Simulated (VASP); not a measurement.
**InGaN2 (sol): relaxation of cell and atoms with PBEsol**

The system is InGaN2 (sol).

```
In Ga N
1.0
     3.35408    0.00000    0.00000
    -1.67704    2.90472    0.00000
     0.00000    0.00000   10.99545
In Ga N
2 2 4
Cartesian
  0.0000 1.9365 -0.1021
  1.6770 0.9682 2.8673
  0.0000 1.9365 5.6250
  1.6770 0.9682 8.1542
  0.0000 1.9365 2.0401
  0.0000 1.9365 7.5719
  1.6770 0.9682 5.0403
  1.6770 0.9682 10.0802
```

```yaml
Program: VASP 6.6.1
Task: relaxation of cell and atoms
Functional: PBEsol
Potentials_or_basis: VASP PAW PBE potentials, release 64 (In_d, Ga_d, N)
Cutoff: 600 eV
k_mesh: 12 × 12 × 4
Occupations: gaussian, width 0.01 eV
Spin: no spin polarisation
Dipole_correction: no
Further_INCAR_settings: ALGO = Normal; EDIFF = 1e-06; IBRION = 2; EDIFFG = -0.002; NSW = 100; ISIF = 3
```

- Energy gained by relaxing: 0.0 meV/atom
- Ionic steps: 13
- Pressure after relaxing: 0.0 GPa
- Band gap on the k mesh: 0.21 eV, direct

Step by step:
```
step  energy change (eV)  largest force (eV/Å)  pressure (GPa)  volume (Å³)
   1              0.0000                0.0421            0.00       107.12
   2             -0.0001                0.0211            0.03       107.12
   3             -0.0001                0.0103            0.02       107.12
   4             -0.0001                0.0062           -0.03       107.15
   5             -0.0001                0.0055           -0.04       107.16
   6             -0.0001                0.0070            0.01       107.12
   7             -0.0001                0.0062           -0.03       107.13
   8             -0.0001                0.0051            0.08       107.08
   9             -0.0001                0.0037            0.01       107.12
  10             -0.0001                0.0056            0.01       107.12
  11             -0.0001                0.0044           -0.01       107.12
  12             -0.0001                0.0017            0.01       107.12
  13             -0.0001                0.0015            0.01       107.12
```

Final structure:
```
In Ga N
1.0
     3.35328    0.00000    0.00000
    -1.67664    2.90403    0.00000
     0.00000    0.00000   11.00038
In Ga N
2 2 4
Direct
  0.33333 0.66667 0.99076
  0.66667 0.33333 0.26082
  0.33333 0.66667 0.51171
  0.66667 0.33333 0.74176
  0.33333 0.66667 0.18543
  0.33333 0.66667 0.68852
  0.66667 0.33333 0.45836
  0.66667 0.33333 0.91663
```

Levels at points of the mesh, in eV from the valence-band top:
```csv
k point,band 34,band 35,band 36,band 37,band 38,band 39
"(0.00, 0.00, 0.00)",-0.39,0.00,0.00,0.21,2.58,2.88
"(0.50, 0.00, 0.00)",-1.99,-1.77,-0.95,3.22,3.39,4.24
"(0.00, 0.00, 0.50)",-0.38,-0.03,-0.03,1.37,1.83,2.84
"(0.50, 0.00, 0.50)",-1.70,-1.48,-1.07,3.07,3.37,3.92
```

Run time: 15 min on 1 thread of Intel(R) Xeon(R) 6975P-C (Granite Rapids), on a shared host, peak memory 0.49 GiB.

Caveat: the PAW data sets were made with another functional, which shifts forces and pressure a little; spin-orbit coupling is left out, which moves the levels of the heavy elements.
